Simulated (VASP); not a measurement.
**MgO (strained CsCl), r²SCAN single-point calculation: the unnamed code's output and VASP's**

```cif
data_structure
_symmetry_space_group_name_H-M 'P 1'
_symmetry_Int_Tables_number 1
_cell_length_a 2.6892
_cell_length_b 2.6892
_cell_length_c 2.6233
_cell_angle_alpha 90.000
_cell_angle_beta 90.000
_cell_angle_gamma 90.000
_cell_volume 18.97
loop_
_atom_site_label
_atom_site_type_symbol
_atom_site_fract_x
_atom_site_fract_y
_atom_site_fract_z
_atom_site_occupancy
Mg1 Mg 0.00000 0.00000 0.00000 1
O1 O 0.50000 0.50000 0.50000 1
```

The unnamed code printed

```
SCF 1 converged in 6 iterations: F = -2496.677324 eV  dr2 = 6.72e-8
  greatest PAW one-centre occupation: 1.000 electrons in one spin orbital (limit 2), on the Mg atom at site 0 (counted from 0), in its partial waves of l = 0
NSCF: frozen V_eff on 4 k-points
SCF converged after 6 iterations
Free energy (F): -2496.677324 eV
Harris-Foulkes:  -2496.677324 eV  (|F-HF|=4.95e-8)
Internal energy: -2496.677324 eV  (E = F + TS)
E sigma→0 (E₀):  -2496.677324 eV
Fermi energy:    9.408196 eV
--- Per-component energies (eV) ---
  E_band       = -316.396494
  E_kinetic    = 254.654329
  E_local      = -1572.578555  (includes V_loc(G=0)·N_el)
  E_nonlocal   = 142.528294
  E_hartree    = 538.960360
  E_xc         = -102.550691
  E_vxc        = -148.182598  (∫ρ·V_xc dr)
  E_paw        = -456.217876  (= ΣΔE_a)
  E_vpaw       = -80.424135  (= ΣTr[D̂ρ^β])
  E_aug_tail   = 0.001024  (compensation charges beyond the density's cutoff)
  E_vtau       = 9.688704  (kinetic-family band-sum trace: ∫τ·v_τ [+ j·A + Jᵃ·Aᵃ] dr)
  E_ewald      = -1301.416060
  E_core_change = -0.058149  (= ΣΔE_core)
  E_smearing   = -0.000000  (= −TS)
  E_closure    = 0.000000  (closes the sum)
  Σ components = -2496.677324   (vs F -2496.677324, Δ=0.00e0)
--- Forces (eV/Å), atoms counted from 1 ---
  atom   1  Mg    -0.00000000     0.00000000     0.00000000
  atom   2  O      0.00000000    -0.00000000     0.00000000
  max |Σ_I F_I| component: 1.03e-29 eV/Å
--- Stress (GPa, compression-positive) ---
      -12.316812       0.000000       0.000000
        0.000000     -12.316812       0.000000
        0.000000       0.000000       3.671928
  P = ⅓ Tr σ = -6.9872 GPa (-69.872 kbar)
--- Band table (eV; the first three rows and the last of 126) ---
  k-point 0: bands = ["-68.4076", "-33.4683", "-33.4572", "-33.4572", "-10.0044", "8.1234", "8.1234", "8.4980", "12.2491", "20.3606", "20.8515", "30.0986"]
  k-point 1: bands = ["-68.4064", "-33.4807", "-33.4561", "-33.4561", "-9.9052", "7.6812", "8.1692", "8.1692", "12.8253", "20.5770", "21.0449", "29.9410"]
  k-point 2: bands = ["-68.4033", "-33.5129", "-33.4531", "-33.4531", "-9.6319", "6.0948", "8.2915", "8.2915", "13.8875", "21.2226", "21.2266", "29.4617"]
  k-point 125: bands = ["-68.3779", "-33.5661", "-33.5261", "-33.5261", "-7.3060", "5.6624", "5.7129", "5.7129", "17.3401", "17.5586", "17.5586", "26.3014"]
```

Each program uses its own PAW datasets. VASP's cell holds 8 valence electrons and the unnamed code's 16. The unnamed code's stress includes a Pulay correction; VASP's doesn't.

Problem. What does VASP give for the same cell and level of theory?

Solution. gap between bands v and c 2.80 eV; least direct gap 3.71 eV; pressure -8.1 GPa.

From OUTCAR

```
k-points           NKPTS =    126   k-points in BZ     NKDIM =    126   number of bands    NBANDS=     11

   NELECT =       8.0000    total number of electrons

   dimension x,y,z NGX =    20 NGY =   20 NGZ =   20
   dimension x,y,z NGXF=    40 NGYF=   40 NGZF=   40

  energy-cutoff  :      520.00
  volume of cell :       18.97
      direct lattice vectors                 reciprocal lattice vectors
     2.689195192  0.000000000  0.000000000     0.371858466  0.000000000  0.000000000
     0.000000000  2.689195192  0.000000000     0.000000000  0.371858466  0.000000000
     0.000000000  0.000000000  2.623349129     0.000000000  0.000000000  0.381192114

 k-points in reciprocal lattice and weights: KPOINTS created by Atomic Simulation Env
   0.00000000  0.00000000  0.00000000       0.001
   0.10000000  0.00000000  0.00000000       0.004
   0.20000000  0.00000000  0.00000000       0.004
   0.30000000  0.00000000  0.00000000       0.004
   0.40000000  0.00000000  0.00000000       0.004
   0.50000000  0.00000000  0.00000000       0.002
   0.10000000  0.10000000  0.00000000       0.004
   0.20000000  0.10000000  0.00000000       0.008
   ...

 E-fermi :   4.6896

 k-point     1 :       0.0000    0.0000    0.0000
  band No.  band energies     occupation
      1     -14.8725      2.00000
      2       3.2516      2.00000
      3       3.2516      2.00000
      4       3.6277      2.00000
      5       7.3410      0.00000
      6      15.4912      0.00000
      7      15.9846      0.00000
      8      25.1715      0.00000
      9      25.1715      0.00000
     10      25.9239      0.00000
     11      32.1377      0.00000

 k-point     2 :       0.1000    0.0000    0.0000
  band No.  band energies     occupation
      1     -14.7837      2.00000
      2       2.4591      2.00000
      3       3.2916      2.00000
      4       3.6650      2.00000
      5       7.9553      0.00000
      6      15.6958      0.00000
      7      16.1606      0.00000
      8      24.9494      0.00000
      9      25.3515      0.00000
     10      25.7479      0.00000
     11      31.3598      0.00000

 k-point     3 :       0.2000    0.0000    0.0000
  band No.  band energies     occupation
      1     -14.5408      2.00000
      2       0.9262      2.00000
      3       3.3984      2.00000
      4       3.7646      2.00000
      5       9.0972      0.00000
      6      15.9570      0.00000
      7      16.6970      0.00000
      8      24.3204      0.00000
      9      25.2327      0.00000
     10      26.1938      0.00000
     11      29.7611      0.00000

 k-point     4 :       0.3000    0.0000    0.0000
  band No.  band energies     occupation
      1     -14.2135      2.00000
      2      -0.5483      2.00000
      3       3.5349      2.00000
      4       3.8914      2.00000
      5      10.2880      0.00000
      6      15.6553      0.00000
      7      17.6756      0.00000
      8      23.4978      0.00000
      9      24.5200      0.00000
     10      26.6380      0.00000
     11      28.1517      0.00000

 k-point     5 :       0.4000    0.0000    0.0000
  band No.  band energies     occupation
      1     -13.9217      2.00000
      2      -1.5912      2.00000
      3       3.6493      2.00000
      4       3.9974      2.00000
      5      11.4098      0.00000
      6      14.8855      0.00000
      7      18.9660      0.00000
      8      22.8294      0.00000
      9      23.9146      0.00000
     10      24.1058      0.00000
     11      29.0841      0.00000

 k-point     6 :       0.5000    0.0000    0.0000
  band No.  band energies     occupation
      1     -13.8024      2.00000
      2      -1.9695      2.00000
      3       3.6940      2.00000
      4       4.0387      2.00000
      5      12.0227      0.00000
      6      14.3530      0.00000
      7      19.8838      0.00000
      8      22.5773      0.00000
      9      22.7694      0.00000
     10      23.6817      0.00000
     11      28.9783      0.00000

 k-point     7 :       0.1000    0.1000    0.0000
  band No.  band energies     occupation
      1     -14.6970      2.00000
      2       2.2956      2.00000
      3       2.7813      2.00000
      4       3.7031      2.00000
      5       8.5069      0.00000
      6      15.8966      0.00000
      7      16.2782      0.00000
      8      24.3326      0.00000
      9      25.6240      0.00000
     10      25.9966      0.00000
     11      29.9118      0.00000

 k-point     8 :       0.2000    0.1000    0.0000
  band No.  band energies     occupation
      1     -14.4585      2.00000
      2       0.9805      2.00000
      3       2.7785      2.00000
      4       3.8046      2.00000
      5       9.5751      0.00000
      6      16.1148      0.00000
      7      16.6543      0.00000
      8      23.7259      0.00000
      9      25.2192      0.00000
     10      27.0193      0.00000
     11      28.0822      0.00000

 ...

  Total       -1.5908442     -1.5908442      0.3098978      0.0000000     -0.0000000      0.0000000
  in kB     -134.3499464   -134.3499464     26.1714804      0.0000000     -0.0000000      0.0000000
  external PRESSURE =     -80.8428042 kB  Pullay stress =       0.0000000 kB

 POSITION                                       TOTAL-FORCE (eV/Angst)
 -----------------------------------------------------------------------------------
      0.00000      0.00000      0.00000         0.000000      0.000000      0.000000
      1.34460      1.34460      1.31167         0.000000      0.000000      0.000000
 -----------------------------------------------------------------------------------
    total drift:                                0.000000      0.000000      0.000000

  FREE ENERGIE OF THE ION-ELECTRON SYSTEM (eV)
  ---------------------------------------------------
  free  energy   TOTEN  =       -14.4854500434 eV

  energy  without entropy=      -14.4854500434  energy(sigma->0) =      -14.48545004
```

VASP's potentials hold 8 valence electrons a cell and the unnamed code's 16, so a difference between the two programs can come from the potentials and not from the codes.

The r2SCAN single point behind this (2 atoms in its input) took 31 s of wall time on one MPI rank of Intel Xeon 6975P-C. Command: `mpirun -np 1 vasp_std`. The host was shared with other jobs, which can slow a run.
